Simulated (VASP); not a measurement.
Input of a VASP 6.6.1 run:

INCAR

```
PREC     = Accurate       # precision mode
ENCUT    = 520            # plane-wave cutoff, eV
EDIFF    = 1E-6           # SCF threshold, eV
ISMEAR   = -1             # smearing method
SIGMA    = 0.1            # smearing width, eV
LREAL    = False          # projectors in reciprocal space
LASPH    = True           # aspherical terms in the spheres
NELM     = 120            # most SCF steps
ALGO     = Normal         # electronic algorithm
ISIF     = 2              # what is computed and relaxed
LWAVE    = False          # write WAVECAR
LCHARG   = False          # write CHGCAR
GGA      = PE             # functional
NBANDS   = 26             # bands
GGA_COMPAT= False
```

File KPOINTS:

```
Automatic mesh
0
Gamma
  4 4 3
  0.5 0.5 0
```

File POSCAR:

```
Na2CuTe2
1.0
    4.4264190000      0.0179610000      0.0191840000
    0.0179610000      4.5810900000      0.0849100000
    0.0311420000      0.1378340000      6.9903280000
Cu Na Te
1 2 2
Direct
    0.2459080000      0.7715920000      0.5052800000
    0.2500330000      0.2764960000      0.1641320000
    0.8176410000      0.7547190000      0.8173380000
    0.2570890000      0.2469890000      0.7011240000
    0.7775830000      0.7639640000      0.2627770000
```

Potentials or basis: VASP PAW PBE potentials, release 64 (Cu, Na_pv, Te).

The run is started by

```sh
$ cat potpaw_PBE.64/Cu/POTCAR potpaw_PBE.64/Na_pv/POTCAR potpaw_PBE.64/Te/POTCAR > POTCAR
$ mpirun -np 1 vasp_std > vasp.out
```

Task: What does it give for the largest force?

Result: 0.598 eV/Å.

Task: Estimate the pressure.

Result: -1.5 GPa.

Task: Estimate the band gap on the k mesh.

Result: Zero (an odd number of electrons rules out a gap without spin polarisation).

Forces on the atoms (eV/Å):
```
Cu   0.251 -0.178 -0.439
Na   0.147 -0.077  0.165
Na  -0.450 -0.039 -0.036
Te   0.289  0.213 -0.234
Te  -0.238  0.081  0.543
```

Caveat: spin-orbit coupling is left out, which moves the levels of the heavy elements.

Timing: the PBE single point behind this (5 atoms in its input) took 1.9 min on one MPI rank of Intel Xeon 8481C. The host was shared, so the time is rough.
